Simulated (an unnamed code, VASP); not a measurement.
**One calculation of Co, two programs**

```
Co
1.0
     2.42689    0.00000    0.00000
    -1.21345    2.10175    0.00000
     0.00000    0.00000    3.91763
Co
2
Direct
  0.33333 0.66667 0.25000
  0.66667 0.33333 0.75000
```

Alike in both runs: functional LDA; k mesh 12 × 12 × 7; occupations fermi-dirac, width 0.1 eV; collinear spin.

The unnamed code relaxed the structure, and its values are those at the end. VASP's run is a single point on that final structure, the one shown.

```csv
,VASP,unnamed code
version,VASP 6.6.1,unnamed code
potentials or method,"VASP PAW LDA potentials, release 64 (Co_sv), cutoff 690 eV","plane waves, PAW"
valence electrons in the cell,34,34
```

|  | VASP | unnamed code | unnamed code less VASP |
| --- | --- | --- | --- |
| pressure (GPa) | -1.6 | 0.0 | +1.64 |
| net moment per atom (μB) | 1.42 | 1.47 | +0.043 |
| size of the moment on the site where the two differ most (μB) | 1.45 | 1.51 | +0.057 |

LDA's correlation is that of Perdew and Zunger in VASP and of Perdew and Wang (1992) in the unnamed code. Site moments also hang on the region over which each program counts them.
